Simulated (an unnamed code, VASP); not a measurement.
**Yb2Cu3Si2: VASP beside the unnamed code**

POSCAR

```
Yb2Cu3Si2
1.0
    0.0000000000      3.9441354100      0.0000000000
    4.9713651100     -1.9720672000      0.0000000000
    1.2426906700      0.0000000000     -6.3282158700
Cu Si Yb
3 2 2
Direct
    0.0000000000      0.0000000000      0.0000000000
    0.3060000000      0.6120000000      0.8662000000
    0.6940000000      0.3880000000      0.1338000000
    0.0931000000      0.1862000000      0.3596000000
    0.9069000000      0.8138000000      0.6404000000
    0.6197600000      0.2395200000      0.6777500000
    0.3802400000      0.7604800000      0.3222500000
```

INCAR.step1

```
PREC = Accurate
ENCUT = 800
ISMEAR = 1
SIGMA = 0.041
LREAL = False
LASPH = True
NELM = 300
NBANDS = 54
GGA = PE
ALGO = All
EDIFF = 1E-5
LWAVE = True
LCHARG = False
GGA_COMPAT = False
LMAXMIX = 6
ISEARCH = 1
KPAR = 4
```

INCAR.step2

```
PREC = Accurate
ENCUT = 800
EDIFF = 1E-6
ISMEAR = 1
SIGMA = 0.041
LREAL = False
LASPH = True
NELM = 300
ALGO = All
ISIF = 2
LWAVE = False
LCHARG = False
METAGGA = R2SCAN
LMIXTAU = True
NBANDS = 54
ISTART = 1
GGA_COMPAT = False
LMAXMIX = 6
ISEARCH = 1
KPAR = 4
```

Contents of KPOINTS:

```
regular mesh
0
Gamma
  5 5 3
```

Input for the unnamed code:

```yaml
crystal:
  lattice:
    - [0.0, 3.94413541, 0.0]
    - [4.97136511, -1.9720672, 0.0]
    - [1.24269067, 0.0, -6.32821587]
  atoms:
    - { symbol: Cu, position: [0.0, 0.0, 0.0] }
    - { symbol: Cu, position: [0.306, 0.612, 0.8662] }
    - { symbol: Cu, position: [0.694, 0.388, 0.1338] }
    - { symbol: Si, position: [0.0931, 0.1862, 0.3596] }
    - { symbol: Si, position: [0.9069, 0.8138, 0.6404] }
    - { symbol: Yb, position: [0.61976, 0.23952, 0.67775] }
    - { symbol: Yb, position: [0.38024, 0.76048, 0.32225] }
kpoints:
  mp_grid: { grid: [5, 5, 3], shift: [0, 0, 0] }
  band_path:
    path:
      - [0.0, 0.0, 0.0]
      - [0.5817137, -0.29085685, 0.0]
      - [0.4182863, -0.70914315, 0.0]
      - [0.0, -0.5, 0.0]
      - [0.0, 0.0, 0.0]
      - [0.0, -0.5, -0.5]
      - [0.44256181, -0.72128091, -0.5]
      - [0.55743819, -0.27871909, -0.5]
      - [0.0, 0.0, -0.5]
      - [0.0, 0.0, 0.0]
      - [0.5, -0.5, -0.5]
    npoints: 6
magnetization:
  spin_polarized: false
scf:
  occupations: { method: cold, width: 0.041 }
  lower_state_search: "off"
  max_iter: 200
hamiltonian:
  pseudopotentials: { kind: paw }
  xc: r2scan
basis:
  ecutwfc: 500
  fft_grid_basis: typed
output:
  forces: true
  stress: true
  eigenvalues: true
  bader: true
  populations: true
  elf: true
  write_potential: true
  volumetric_format: npy
  dos:
    e_range: [-12, 8]
    de: 0.05
    projected: { site_lists: { Cu: [Cu], Si: [Si], Yb: [Yb] } }
checkpoint:
  read: saved_state
```

Alike in both runs: task single point; functional r2SCAN; k mesh 5 × 5 × 3; no spin polarisation.

|  | VASP | unnamed code |
| --- | --- | --- |
| version | VASP 6.6.1 | unnamed code |
| potentials or method | VASP PAW PBE potentials, release 64 (Cu, Si, Yb) | PAW plane waves |
| plane-wave cutoff (eV) | 800 | 500 |
| occupations | methfessel-paxton of order 1, width 0.041 eV | cold, width 0.041 eV |
| valence electrons in the cell | 89 | 113 |

The unnamed code gave:

- pressure (GPa): -2.6
- traceless stress, the component that is largest in VASP (GPa): -3.36
- rms of the force components (eV/Å): 0.517

Question: What did VASP give for the same quantities?

Answer: Pressure (GPa): -2.4; traceless stress, the component that is largest in VASP (GPa): -3.34; rms of the force components (eV/Å): 0.506.

VASP's potentials were made for PBE, not for r2SCAN. Atom by atom the forces differ by 0.013 eV/Å (rms over components). VASP's potentials hold 89 valence electrons a cell and the unnamed code's 113, so a difference there can come from the potentials and not from the codes. The unnamed code's warnings: structure snapped to symmetry.

Spin-orbit coupling is off throughout.
